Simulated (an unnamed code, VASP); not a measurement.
**One calculation of Fe, two programs**

```
Fe
1.0
     4.00414    0.00000    0.00000
    -2.00207    3.46769    0.00000
     0.00000    0.00000   20.08670
Fe
6
Direct
  0.16667 0.33333 0.40472
  0.50000 0.00000 0.44137
  0.83333 0.66667 0.47520
  0.16667 0.33333 0.52480
  0.50000 0.00000 0.55863
  0.83333 0.66667 0.59528
```

Alike in both runs: functional PBE; k mesh 11 × 11 × 1; occupations fermi-dirac, width 0.1 eV; collinear spin.

The unnamed code relaxed the structure, and its values are those at the end. VASP's run is a single point on that final structure, the one shown.

|  | VASP | unnamed code |
| --- | --- | --- |
| version | VASP 6.6.1 | unnamed code |
| potentials or method | VASP PAW PBE potentials, release 64 (Fe) | PAW with the unnamed code's default frozen-core files, scalar-relativistic |
| plane-wave cutoff (eV) | 520 | 420 |
| valence electrons in the cell | 48 | 96 |

|  | VASP | unnamed code | unnamed code less VASP |
| --- | --- | --- | --- |
| rms of the force components (eV/Å) | 0.012 | 0.003 | -0.0088 |
| net moment per atom (μB) | 2.63 | 2.62 | -0.011 |
| size of the moment on the site where the two differ most (μB) | 2.83 | 2.80 | -0.029 |

Site moments also hang on the region over which each program counts them. The functional is the same, so the differences come from potentials, cutoffs and numerics. VASP's potentials hold 48 valence electrons a cell and the unnamed code's 96, so a difference there can come from the potentials and not from the codes. The unnamed code's warnings: stress scf threshold loose, xc potential rough in thin density.

Cost of the runs:

|  | unnamed code | VASP |
| --- | --- | --- |
| wall time | 136 s | not given |
| run on | 3 threads | 2 cores (one MPI rank each) |
| processor | Arm Neoverse V2 | Intel Xeon Platinum 8259CL (Skylake/Cascade Lake) |
| launch command | `dft run input.yaml --threads 3 --pin off --max-ram 9216MiB --backend cpu --events-out ev --progress --plain --runs-dir out` | `mpirun -np 2 vasp_std > vasp.out` |

Each time is that of a single run on a host shared with other jobs, which can slow it. The unnamed code's time covers its whole relaxation, of 4 steps. The unnamed code was a development build.
